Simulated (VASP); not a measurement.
# MgCdO (P-6m2) in VASP: relaxation of cell and atoms with PBE

Aim: the relaxation of cell and atoms of MgCdO with PBE.

All numbers are computed with VASP 6.6.1; they aren't measurements. Logs are shortened: lines on timing, memory, paths and dates and some standing lists are left out, and cuts for length are marked.

## 1. The cell of the first run

It takes space group P-6m2 (No. 187, hexagonal). The conventional cell has a = 3.779 Å, b = 3.779 Å, c = 3.700 Å, α = 90.00°, β = 90.00°, γ = 120.00°. Mg (site symmetry -6m2) has 6 Cd at 2.86 Å and 6 O at 2.86 Å and 8 Mg at 3.70 to 3.78 Å within 3.8 Å. Within 2.9 Å of Cd (site symmetry -6m2) lie 3 O at 2.18 Å and 6 Mg at 2.86 Å. Within 2.9 Å of O (site symmetry -6m2) lie 3 Cd at 2.18 Å and 6 Mg at 2.86 Å.

The cell was generated, and may not be a known phase.

## 2. Relaxation of cell and atoms, PBE

Input file INCAR:

```
ALGO     = Normal         # electronic algorithm
EDIFF    = 1E-7           # SCF threshold, eV
EDIFFG   = -0.04          # ionic threshold
ENCUT    = 1340           # plane-wave cutoff, eV
GGA      = PE             # functional
GGA_COMPAT= F            
IBRION   = 2              # ionic algorithm
ISIF     = 3              # what is computed and relaxed
ISMEAR   = 0              # smearing method
LASPH    = T              # aspherical terms in the spheres
LCHARG   = F              # write CHGCAR
LREAL    = F              # projectors in reciprocal space
LWAVE    = F              # write WAVECAR
NELM     = 120            # most SCF steps
NELMIN   = 4            
NSW      = 90             # ionic steps
PREC     = Accurate       # precision mode
SIGMA    = 0.1            # smearing width, eV
```

Input file KPOINTS:

```
k-points
0
Gamma
  6 6 6
```

Input file POSCAR:

```
MgCdO
1.0
    3.7791498900      0.0000000000      0.0000000000
   -1.8895749400      3.2728398100      0.0000000000
    0.0000000000      0.0000000000      3.7004855400
Mg Cd O
1 1 1
Direct
    0.0000000000      0.0000000000      0.5000000000
    0.3333333300      0.6666666700      0.0000000000
    0.6666666700      0.3333333300      0.0000000000
```

Potentials or basis: VASP PAW PBE potentials, release 64 (Mg_sv, Cd_sv_GW, O_h).

Started as:

```console
$ cat potpaw_PBE.64/Mg_sv/POTCAR potpaw_PBE.64/Cd_sv_GW/POTCAR potpaw_PBE.64/O_h/POTCAR > POTCAR
$ mpirun -np 1 vasp_std > vasp.out
```

OUTCAR:

```text
EDIFF = 1E-7
   EDIFFG = -0.04
   ENCUT = 1340
   GGA = PE
   IBRION = 2
   ISIF = 3
   ISMEAR = 0
   LASPH = T
   LREAL = F
   NELM = 120
   NELMIN = 4
   NSW = 90
   PREC = Accurate

 ion  position               nearest neighbor table
   1  0.000  0.000  0.500-
   2  0.333  0.667  0.000-
   3  0.667  0.333  0.000-

  LATTYP: Found a hexagonal cell.
 ALAT       =     3.7791498900
 C/A-ratio  =     0.9791846441

  Lattice vectors:

 A1 = (   3.7791498900,   0.0000000000,   0.0000000000)
 A2 = (  -1.8895749400,   3.2728398100,   0.0000000000)
 A3 = (   0.0000000000,   0.0000000000,   3.7004855400)

Analysis of symmetry for initial positions (statically):
=====================================================================
 Subroutine PRICEL returns:
 Original cell was already a primitive cell.

 Routine SETGRP: Setting up the symmetry group for a
 hexagonal supercell.

 Subroutine GETGRP returns: Found 12 space group operations
 (whereof 12 operations were pure point group operations)
 out of a pool of 24 trial point group operations.

The static configuration has the point symmetry D_3h.

Analysis of symmetry for dynamics (positions and initial velocities):
=====================================================================
 Subroutine PRICEL returns:
 Original cell was already a primitive cell.

 Routine SETGRP: Setting up the symmetry group for a
 hexagonal supercell.

 Subroutine GETGRP returns: Found 12 space group operations
 (whereof 12 operations were pure point group operations)
 out of a pool of 24 trial point group operations.

The dynamic configuration has the point symmetry D_3h.

 Subroutine INISYM returns: Found 12 space group operations
 (whereof 12 operations are pure point group operations),
 and found     1 'primitive' translations

----------------------------------------------------------------------------------------

                                     Primitive cell

  volume of cell :      45.7696

  direct lattice vectors                    reciprocal lattice vectors
     3.779149890  0.000000000  0.000000000     0.264609774  0.152772524  0.000000000
    -1.889574940  3.272839810  0.000000000     0.000000000  0.305545049  0.000000000
     0.000000000  0.000000000  3.700485540     0.000000000  0.000000000  0.270234808

  length of vectors
     3.779149890  3.779149888  3.700485540     0.305545049  0.305545049  0.270234808

  position of ions in fractional coordinates (direct lattice)
     0.000000000  0.000000000  0.500000000
     0.333333330  0.666666670  0.000000000
     0.666666670  0.333333330  0.000000000

  ion indices of the primitive-cell ions
   primitive index   ion index
                 1           1
                 2           2
                 3           3

----------------------------------------------------------------------------------------

 KPOINTS: k-points

Automatic generation of k-mesh.
 Grid dimensions read from file:
 generate k-points for:    6    6    6

 Generating k-lattice:

  Cartesian coordinates                     Fractional coordinates (reciprocal lattice)
     0.044101629  0.025462087  0.000000000     0.166666667 -0.000000000  0.000000000
     0.000000000  0.050924175  0.000000000     0.000000000  0.166666667  0.000000000
     0.000000000  0.000000000  0.045039135     0.000000000  0.000000000  0.166666667

  Length of vectors
     0.050924175  0.050924175  0.045039135

  Shift w.r.t. Gamma in fractional coordinates (k-lattice)
     0.000000000  0.000000000  0.000000000

 Subroutine IBZKPT returns following result:
 ===========================================

 Found     28 irreducible k-points:

 Following reciprocal coordinates:
            Coordinates               Weight
  0.000000  0.000000  0.000000      1.000000
  0.166667  0.000000  0.000000      6.000000
  0.333333  0.000000  0.000000      6.000000
  0.500000  0.000000  0.000000      3.000000
  0.166667  0.166667  0.000000      6.000000
  0.333333  0.166667  0.000000     12.000000
[... 16 lines left out ...]
  0.166667  0.000000  0.500000      6.000000
  0.333333  0.000000  0.500000      6.000000
 [... further k-points ...]
   k-points           NKPTS =     28   k-points in BZ     NKDIM =     28   number of bands    NBANDS=     22
   number of dos      NEDOS =    301   number of ions     NIONS =      3
   total plane-waves  NPLWV = 110592
   dimension x,y,z NGX =    48 NGY =   48 NGZ =   48
   dimension x,y,z NGXF=    96 NGYF=   96 NGZF=   96
   ions per type =               1   1   1
   NGX,Y,Z   is equivalent  to a cutoff of  21.12, 21.12, 21.56 a.u.
   NGXF,Y,Z  is equivalent  to a cutoff of  42.23, 42.23, 43.13 a.u.
 SYSTEM =  unknown system
   PREC   = accura    normal or accurate (medium, high low for compatibility)
   ISTART =      0    job   : 0-new  1-cont  2-samecut
   ICHARG =      2    charge: 1-file 2-atom 10-const
   ISPIN  =      1    spin polarized calculation?
   LNONCOLLINEAR =      F non collinear calculations
   LSORBIT =      F    spin-orbit coupling
   LASPH  =      T    aspherical Exc in radial PAW
   ENCUT  = 1340.0 eV  98.49 Ry    9.92 a.u.  11.28 11.28 11.05*2*pi/ulx,y,z
   NELM   =    120;   NELMIN=  4; NELMDL= -5     # of ELM steps
   EDIFF  = 0.1E-06   stopping-criterion for ELM
   LREAL  =      F    real-space projection
   EDIFFG = -.4E-01   stopping-criterion for IOM
   NSW    =     90    number of steps for IOM
   IBRION =      2    ionic relax: 0-MD 1-quasi-New 2-CG
   NFREE  =      1    steps in history (QN), initial steepest desc. (CG)
   ISIF   =      3    stress and relaxation
   ISYM   =      2    0-nonsym 1-usesym 2-fastsym
   POTIM  = 0.5000    time-step for ionic-motion
   TEBEG  =    0.0;   TEEND  =   0.0 temperature during run
   PSTRESS=    0.0 pullay stress
   NELECT =      36.0000    total number of electrons
   NUPDOWN=      -1.0000    fix difference up-down
   EMIN   =  10.00;   EMAX   =-10.00  energy-range for DOS
   EFERMI =   0.00;   METHOD = LEGACY
   ISMEAR =     0;   SIGMA  =   0.10  broadening in eV -4-tet -1-fermi 0-gaus
   EFERMI_NEDOS =   21; number of points for ismear=-14 and -15
   IALGO  =     38    algorithm
   IMIX   =      4    mixing-type and parameters
     AMIX     =   0.40;   BMIX     =  1.00
     AMIX_MAG =   1.60;   BMIX_MAG =  1.00
  volume/ion in A,a.u.               =      15.26       102.96
  Fermi-wavevector in a.u.,A,eV,Ry     =   1.511181  2.855718 31.071188  2.283668
  Thomas-Fermi vector in A             =   2.621272
   LORBIT       =      0    0 simple, 1 ext, 2 COOP (PROOUT), +10 PAW based schemes
   GGA     = PE    functional components
   LHFCALC =     F    Hartree Fock is set to
   AEXX    =    0.0000 exact exchange contribution
   IVDW    =     0    specifies the selected vdW correction
   LEPSILON=     F    determine dielectric tensor
   LRPA    =     F    only Hartree local field effects (RPA)
 conjugate gradient relaxation of ions
 non-spin polarized calculation
 Gauss-broadening in eV      SIGMA  =   0.10
  energy-cutoff  :     1340.00
  volume of cell :       45.77
 maximum number of plane-waves:      5122
 NGX is ok and might be reduce to    48

--------------------------------------- Ionic step        1  -------------------------------------------

 number of electron      36.0000000 magnetization

 Free energy of the ion-electron system (eV)
  ---------------------------------------------------
  ext. energy  EPLUGINS =         0.00000000
  ---------------------------------------------------
  free energy    TOTEN  =        -8.36265034 eV

  energy without entropy =       -8.36207906  energy(sigma->0) =       -8.36236470

 E-fermi :   5.4008     XC(G=0): -10.7417

 val. band max:        5.2560733518   @ k =   0.1667   0.0000   0.5000
 cond. band min:       5.4562791018   @ k =   0.0000   0.0000   0.5000
 fundamental gap:      0.2002057500
 Fermi energy:         5.4008245605

 k-point     1 :       0.0000    0.0000    0.0000
  band No.  band energies     occupation
      1     -97.3902      2.00000
      2     -71.2042      2.00000
      3     -58.4806      2.00000
      4     -58.4316      2.00000
      5     -58.4316      2.00000
      6     -37.9907      2.00000
[... 574 lines left out ...]
      6     -37.9935      2.00000
[... 14 lines left out ...]
     21       9.8494      0.00000
     22      12.0307      0.00000

 [... further k-points ...]

------------------------ aborting loop because EDIFF is reached ----------------------------------------

  FORCE on cell =-STRESS in cart. coord.  units (eV):
  Direction    XX          YY          ZZ          XY          YZ          ZX
  --------------------------------------------------------------------------------------
  -------------------------------------------------------------------------------------
  Total        3.6275787      3.6275787      1.8824918      0.0000000      0.0000000      0.0000000
  in kB      126.9842459    126.9842460     65.8970679      0.0000002      0.0000000      0.0000000
  external PRESSURE =     106.6218533 kB  Pullay stress =       0.0000000 kB
[... 170 lines left out ...]
  energy  without entropy=       -8.5264649855  energy(sigma->0) =       -8.52679469

--------------------------------------- Ionic step        6  -------------------------------------------

 number of electron      36.0000000 magnetization

 Free energy of the ion-electron system (eV)
  ---------------------------------------------------
  ext. energy  EPLUGINS =         0.00000000
  ---------------------------------------------------
  free energy    TOTEN  =        -8.52838910 eV

  energy without entropy =       -8.52766402  energy(sigma->0) =       -8.52802656

 E-fermi :   4.3909     XC(G=0): -10.2028

 val. band max:        4.2736275400   @ k =   0.3333   0.3333   0.3333
 cond. band min:       4.4204596870   @ k =   0.0000   0.0000   0.5000
 fundamental gap:      0.1468321470
 Fermi energy:         4.3908545463

 k-point     1 :       0.0000    0.0000    0.0000
  band No.  band energies     occupation
      1     -98.2585      2.00000
      2     -72.3532      2.00000
      3     -59.3532      2.00000
      4     -59.2913      2.00000
      5     -59.2913      2.00000
      6     -39.1326      2.00000
[... 574 lines left out ...]
      6     -39.1343      2.00000
[... 14 lines left out ...]
     21       8.3290      0.00000
     22      10.5303      0.00000

 [... further k-points ...]

------------------------ aborting loop because EDIFF is reached ----------------------------------------

  FORCE on cell =-STRESS in cart. coord.  units (eV):
  Direction    XX          YY          ZZ          XY          YZ          ZX
  --------------------------------------------------------------------------------------
  -------------------------------------------------------------------------------------
  Total       -0.0781521     -0.0781521      0.1025141     -0.0000000      0.0000000      0.0000000
  in kB       -2.4439586     -2.4439586      3.2058011     -0.0000000      0.0000000      0.0000000
  external PRESSURE =      -0.5607054 kB  Pullay stress =       0.0000000 kB
[... 18 lines left out ...]
  FREE ENERGIE OF THE ION-ELECTRON SYSTEM (eV)
  ---------------------------------------------------
  free  energy   TOTEN  =        -8.5283891010 eV

  energy  without entropy=       -8.5276640198  energy(sigma->0) =       -8.52802656

 reached required accuracy - stopping structural energy minimisation
```

Wall time 8.7 min (1 thread of Intel Xeon Platinum 8488C (Sapphire Rapids), shared host); peak memory 0.45 GiB.

What came out:

```
Free energy                           : -8.5284 eV
Relaxed volume                        : 17.08 Å³/atom
Relaxed cell                          : a = 3.933 Å, b = 3.933 Å, c = 3.824 Å, α = 90.00°, β = 90.00°, γ = 120.00°
Space group after relaxing (to 0.1 Å) : P-6m2 (No. 187)
Energy gained by relaxing             : 55.2 meV/atom
Ionic steps                           : 6
Pressure after relaxing               : -0.1 GPa
Band gap on the k mesh                : zero (bands 18 and 19 overlap by 0.97 eV)
```

Stress tensor (GPa, compression positive):
```
-0.24  0.00  0.00
 0.00 -0.24  0.00
 0.00  0.00  0.32
```

Step by step:
| step | energy change (eV) | largest force (eV/Å) | pressure (GPa) | volume (Å³) |
| --- | --- | --- | --- | --- |
| 1 | 0.0000 | 0.0000 | 10.66 | 45.77 |
| 2 | -0.1460 | 0.0000 | -2.57 | 52.82 |
| 3 | -0.1640 | 0.0000 | 0.12 | 50.84 |
| 4 | -0.1640 | 0.0000 | -0.04 | 50.94 |
| 5 | -0.1645 | 0.0000 | -0.04 | 51.02 |
| 6 | -0.1657 | 0.0000 | -0.06 | 51.23 |

Final structure:
```xyz
3
Lattice="3.9333 0.0000 0.0000 -1.9667 3.4064 0.0000 0.0000 0.0000 3.8239" Properties=species:S:1:pos:R:3 pbc="T T T"
Mg    0.0000    0.0000    1.9119
Cd    0.0000    2.2709    0.0000
O     1.9667    1.1355    0.0000
```

Levels at points of the mesh, in eV from the Fermi level:
```
           k point  band 14  band 15  band 16  band 17  band 18  band 19  band 20  band 21  band 22
(0.00, 0.00, 0.00)    -8.51    -4.90    -3.05    -2.47    -2.47     4.88     4.88     5.03     5.05
(0.50, 0.00, 0.00)    -8.47    -6.24    -3.73    -2.41    -1.10     0.81     5.05     5.23     5.33
(0.00, 0.00, 0.50)    -8.28    -5.45    -2.37    -2.37    -2.19     0.03     7.18     7.18     7.70
(0.50, 0.00, 0.50)    -8.39    -5.21    -3.54    -3.44    -1.03     1.62     2.46     3.01     5.89
```

The gap in the log of VASP goes by the Fermi energy; the results here count the filled bands.